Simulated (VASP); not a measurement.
# C (Fd-3m) in VASP: further runs

Runs on C. Level: r2SCAN+rVV10. Tasks: single point.

All numbers are computed with VASP 6.6.1; they aren't measurements. Logs are shortened: lines on timing, memory, paths and dates and some standing lists are left out, and cuts for length are marked.

## (1) The cell of the first run

It takes space group Fd-3m (No. 227, cubic). The conventional cell has a = 3.628 Å, b = 3.628 Å, c = 3.628 Å, α = 90.00°, β = 90.00°, γ = 90.00°. Within 2.1 Å of C (site symmetry -43m) lie 4 C at 1.57 Å.

## (2) Single point, r2SCAN+rVV10 (5.97 Å³/atom)

File POSCAR:

```
C
1.0
    0.0000000000      1.8138219056      1.8138219056
    1.8138219056      0.0000000000      1.8138219056
    1.8138219056      1.8138219056      0.0000000000
C
2
Direct
    0.0000000000      0.0000000000      0.0000000000
    0.2500000000      0.2500000000      0.2500000000
```

File INCAR.step1:

```
SYSTEM = C
  ALGO = Normal
  EDIFF = 1E-5
  ENCUT = 660
  GGA = PE
  GGA_COMPAT = .False.
  ISMEAR = 0
  LASPH = .True.
  LCHARG = .False.
  LREAL = .False.
  LWAVE = .True.
  NBANDS = 11
  NELM = 120
  PREC = Accurate
  SIGMA = 0.02
```

File INCAR.step2:

```
SYSTEM = C
  ALGO = Normal
  BPARAM = 11.95
  CPARAM = 0.0093
  EDIFF = 1E-6
  ENCUT = 660
  GGA_COMPAT = .False.
  ISIF = 2
  ISMEAR = 0
  ISTART = 1
  IVDW_NL = 2
  LASPH = .True.
  LCHARG = .False.
  LMIXTAU = .True.
  LREAL = .False.
  LUSE_VDW = .True.
  LWAVE = .False.
  METAGGA = R2SCAN
  NBANDS = 11
  NELM = 120
  PREC = Accurate
  SIGMA = 0.02
```

File KPOINTS:

```
k-points
0
Gamma
  12 12 12
  0 0 0
```

Potentials or basis: VASP PAW PBE potentials, release 64 (C).

Run with:

```
> cat potpaw_PBE.64/C/POTCAR > POTCAR
> cp INCAR.step1 INCAR
> mpirun -np 1 vasp_std > vasp.out
> cp INCAR.step2 INCAR
> mpirun -np 1 vasp_std > vasp.out
```

OUTCAR:

```text
SYSTEM = C
   BPARAM = 11.95
   EDIFF = 1E-6
   ENCUT = 660
   ISIF = 2
   ISMEAR = 0
   ISTART = 1
   IVDW_NL = 2
   LASPH = .True.
   LREAL = .False.
   METAGGA = R2SCAN
   NELM = 120
   PREC = Accurate

 ion  position               nearest neighbor table
   1  0.000  0.000  0.000-   2 1.57   2 1.57   2 1.57   2 1.57
   2  0.250  0.250  0.250-   1 1.57   1 1.57   1 1.57   1 1.57

  LATTYP: Found a face centered cubic cell.
 ALAT       =     3.6276438112

  Lattice vectors:

 A1 = (   0.0000000000,   1.8138219056,   1.8138219056)
 A2 = (   1.8138219056,   0.0000000000,   1.8138219056)
 A3 = (   1.8138219056,   1.8138219056,   0.0000000000)

Analysis of symmetry for initial positions (statically):
=====================================================================
 Subroutine PRICEL returns:
 Original cell was already a primitive cell.

 Routine SETGRP: Setting up the symmetry group for a
 face centered cubic supercell.

 Subroutine GETGRP returns: Found 48 space group operations
 (whereof 24 operations were pure point group operations)
 out of a pool of 48 trial point group operations.

The static configuration has the point symmetry T_d .
 The point group associated with its full space group is O_h .

Analysis of symmetry for dynamics (positions and initial velocities):
=====================================================================
 Subroutine PRICEL returns:
 Original cell was already a primitive cell.

 Routine SETGRP: Setting up the symmetry group for a
 face centered cubic supercell.

 Subroutine GETGRP returns: Found 48 space group operations
 (whereof 24 operations were pure point group operations)
 out of a pool of 48 trial point group operations.

The dynamic configuration has the point symmetry T_d .
 The point group associated with its full space group is O_h .

 Subroutine INISYM returns: Found 48 space group operations
 (whereof 24 operations are pure point group operations),
 and found     1 'primitive' translations

----------------------------------------------------------------------------------------

                                     Primitive cell

  volume of cell :      11.9348

  direct lattice vectors                    reciprocal lattice vectors
     0.000000000  1.813821906  1.813821906    -0.275661022  0.275661022  0.275661022
     1.813821906  0.000000000  1.813821906     0.275661022 -0.275661022  0.275661022
     1.813821906  1.813821906  0.000000000     0.275661022  0.275661022 -0.275661022

  length of vectors
     2.565131539  2.565131539  2.565131539     0.477458896  0.477458896  0.477458896

  position of ions in fractional coordinates (direct lattice)
     0.000000000  0.000000000  0.000000000
     0.250000000  0.250000000  0.250000000

  ion indices of the primitive-cell ions
   primitive index   ion index
                 1           1
                 2           2

----------------------------------------------------------------------------------------

 KPOINTS: k-points

Automatic generation of k-mesh.
 Grid dimensions read from file:
 generate k-points for:   12   12   12

 Generating k-lattice:

  Cartesian coordinates                     Fractional coordinates (reciprocal lattice)
    -0.022971752  0.022971752  0.022971752     0.083333333  0.000000000  0.000000000
     0.022971752 -0.022971752  0.022971752     0.000000000  0.083333333  0.000000000
     0.022971752  0.022971752 -0.022971752     0.000000000  0.000000000  0.083333333

  Length of vectors
     0.039788241  0.039788241  0.039788241

  Shift w.r.t. Gamma in fractional coordinates (k-lattice)
     0.000000000  0.000000000  0.000000000

 Subroutine IBZKPT returns following result:
 ===========================================

 Found     72 irreducible k-points:

 Following reciprocal coordinates:
            Coordinates               Weight
  0.000000  0.000000  0.000000      1.000000
  0.083333  0.000000  0.000000      8.000000
  0.166667  0.000000  0.000000      8.000000
  0.250000  0.000000  0.000000      8.000000
  0.333333  0.000000  0.000000      8.000000
  0.416667  0.000000  0.000000      8.000000
[... 16 lines left out ...]
  0.500000  0.166667  0.000000     24.000000
 -0.416667  0.166667  0.000000     24.000000
 [... further k-points ...]
   k-points           NKPTS =     72   k-points in BZ     NKDIM =     72   number of bands    NBANDS=     11
   number of dos      NEDOS =    301   number of ions     NIONS =      2
   total plane-waves  NPLWV =  13824
   dimension x,y,z NGX =    24 NGY =   24 NGZ =   24
   dimension x,y,z NGXF=    48 NGYF=   48 NGZF=   48
   ions per type =               2
   NGX,Y,Z   is equivalent  to a cutoff of  15.55, 15.55, 15.55 a.u.
   NGXF,Y,Z  is equivalent  to a cutoff of  31.11, 31.11, 31.11 a.u.
 SYSTEM =  C
   PREC   = accura    normal or accurate (medium, high low for compatibility)
   ISTART =      1    job   : 0-new  1-cont  2-samecut
   ICHARG =      0    charge: 1-file 2-atom 10-const
   ISPIN  =      1    spin polarized calculation?
   LNONCOLLINEAR =      F non collinear calculations
   LSORBIT =      F    spin-orbit coupling
   LASPH  =      T    aspherical Exc in radial PAW
   ENCUT  =  660.0 eV  48.51 Ry    6.96 a.u.   5.37  5.37  5.37*2*pi/ulx,y,z
   NELM   =    120;   NELMIN=  2; NELMDL=  0     # of ELM steps
   EDIFF  = 0.1E-05   stopping-criterion for ELM
   LREAL  =      F    real-space projection
   EDIFFG = 0.1E-04   stopping-criterion for IOM
   NSW    =      0    number of steps for IOM
   IBRION =     -1    ionic relax: 0-MD 1-quasi-New 2-CG
   NFREE  =      0    steps in history (QN), initial steepest desc. (CG)
   ISIF   =      2    stress and relaxation
   ISYM   =      2    0-nonsym 1-usesym 2-fastsym
   POTIM  = 0.5000    time-step for ionic-motion
   TEBEG  =    0.0;   TEEND  =   0.0 temperature during run
   PSTRESS=    0.0 pullay stress
   NELECT =       8.0000    total number of electrons
   NUPDOWN=      -1.0000    fix difference up-down
   EMIN   =  10.00;   EMAX   =-10.00  energy-range for DOS
   EFERMI =   0.00;   METHOD = LEGACY
   ISMEAR =     0;   SIGMA  =   0.02  broadening in eV -4-tet -1-fermi 0-gaus
   EFERMI_NEDOS =   21; number of points for ismear=-14 and -15
   IALGO  =     38    algorithm
   IMIX   =      4    mixing-type and parameters
     AMIX     =   0.40;   BMIX     =  1.00
     AMIX_MAG =   1.60;   BMIX_MAG =  1.00
  volume/ion in A,a.u.               =       5.97        40.27
  Fermi-wavevector in a.u.,A,eV,Ry     =   1.432738  2.707483 27.929208  2.052739
  Thomas-Fermi vector in A             =   2.552333
   LORBIT       =      0    0 simple, 1 ext, 2 COOP (PROOUT), +10 PAW based schemes
   METAGGA = R2SCAN    functional components
   LHFCALC =     F    Hartree Fock is set to
   AEXX    =    0.0000 exact exchange contribution
   IVDW_NL    =     2    kernel type
   BPARAM     =11.9500
   IVDW    =     0    specifies the selected vdW correction
   LEPSILON=     F    determine dielectric tensor
   LRPA    =     F    only Hartree local field effects (RPA)
 non-spin polarized calculation
 Gauss-broadening in eV      SIGMA  =   0.02
  energy-cutoff  :      660.00
  volume of cell :       11.93
 maximum number of plane-waves:       477
 NGX is ok and might be reduce to    24

 number of electron       8.0000000 magnetization

 Free energy of the ion-electron system (eV)
  ---------------------------------------------------
  ext. energy  EPLUGINS =         0.00000000
  ---------------------------------------------------
  free energy    TOTEN  =       -19.54394961 eV

  energy without entropy =      -19.54394961  energy(sigma->0) =      -19.54394961

 E-fermi :   9.1815     XC(G=0): -14.0140

 val. band max:        8.9922734527   @ k =   0.0000   0.0000   0.0000
 cond. band min:      13.1894053836   @ k =   0.3333   0.3333   0.0000
 fundamental gap:      4.1971319309
 Fermi energy:         9.1815083022

 k-point     1 :       0.0000    0.0000    0.0000
  band No.  band energies     occupation
      1     -13.0281      2.00000
      2       8.9923      2.00000
      3       8.9923      2.00000
      4       8.9923      2.00000
      5      14.6809      0.00000
      6      14.6809      0.00000
      7      14.6809      0.00000
      8      21.6046      0.00000
      9      28.6160      0.00000
     10      35.8120      0.00000
     11      35.8120      0.00000

 k-point     2 :       0.0833    0.0000    0.0000
  band No.  band energies     occupation
      1     -12.8341      2.00000
      2       7.7229      2.00000
      3       8.6657      2.00000
      4       8.6657      2.00000
      5      15.1091      0.00000
      6      15.1091      0.00000
      7      15.3839      0.00000
      8      21.8456      0.00000
      9      28.9571      0.00000
     10      33.8258      0.00000
     11      33.8258      0.00000

 k-point     3 :       0.1667    0.0000    0.0000
  band No.  band energies     occupation
      1     -12.2548      2.00000
      2       5.1199      2.00000
      3       7.9552      2.00000
      4       7.9552      2.00000
      5      16.0430      0.00000
      6      16.0430      0.00000
      7      16.3769      0.00000
      8      22.5505      0.00000
      9      29.6751      0.00000
     10      32.2409      0.00000
     11      32.2409      0.00000
[... 267 lines left out ...]
 k-point    23 :       0.5000    0.1667    0.0000
  band No.  band energies     occupation
      1      -7.3024      2.00000
      2      -3.2381      2.00000
      3       3.8710      2.00000
      4       4.9827      2.00000
      5      16.1959      0.00000
      6      19.9143      0.00000
      7      20.0497      0.00000
      8      23.5670      0.00000
      9      29.6171      0.00000
     10      33.1628      0.00000
     11      36.0772      0.00000

 k-point    24 :      -0.4167    0.1667    0.0000
  band No.  band energies     occupation
      1      -6.9127      2.00000
      2      -3.7154      2.00000
      3       3.3871      2.00000
      4       5.3614      2.00000
      5      16.6290      0.00000
      6      19.4141      0.00000
      7      20.0369      0.00000
      8      24.7203      0.00000
      9      28.8943      0.00000
     10      33.6475      0.00000
     11      33.9550      0.00000

 [... further k-points ...]

------------------------ aborting loop because EDIFF is reached ----------------------------------------

  FORCE on cell =-STRESS in cart. coord.  units (eV):
  Direction    XX          YY          ZZ          XY          YZ          ZX
  --------------------------------------------------------------------------------------
  -------------------------------------------------------------------------------------
  Total       -1.7633961     -1.7633961     -1.7633961      0.0000000      0.0000000     -0.0000000
  in kB     -236.7263095   -236.7263095   -236.7263095      0.0000000      0.0000000     -0.0000000
  external PRESSURE =    -236.7263095 kB  Pullay stress =       0.0000000 kB

 VOLUME and BASIS-vectors are now :
 -----------------------------------------------------------------------------
  energy-cutoff  :      660.00
  volume of cell :       11.93
      direct lattice vectors                 reciprocal lattice vectors
     0.000000000  1.813821906  1.813821906    -0.275661022  0.275661022  0.275661022
     1.813821906  0.000000000  1.813821906     0.275661022 -0.275661022  0.275661022
     1.813821906  1.813821906  0.000000000     0.275661022  0.275661022 -0.275661022

 POSITION                                       TOTAL-FORCE (eV/Angst)
 -----------------------------------------------------------------------------------
      0.00000      0.00000      0.00000        -0.000000     -0.000000      0.000000
      0.90691      0.90691      0.90691         0.000000      0.000000     -0.000000
 -----------------------------------------------------------------------------------
    total drift:                               -0.000000     -0.000000      0.000000

  FREE ENERGIE OF THE ION-ELECTRON SYSTEM (eV)
  ---------------------------------------------------
  free  energy   TOTEN  =       -19.5439496096 eV

  energy  without entropy=      -19.5439496096  energy(sigma->0) =      -19.54394961
```

It took 57 s on 1 thread of Intel Xeon 8481C, shared host; peak memory 0.21 GiB.

Results:

```
Free energy            : -19.5439 eV
Pressure               : -23.7 GPa
Band gap on the k mesh : 4.20 eV (least direct gap 5.69 eV)
```

Caveat: the cell stands under tension; the PAW data sets were made with another functional, which shifts forces and pressure a little. A k mesh can miss the band edges.

[end of part 1 of 2]
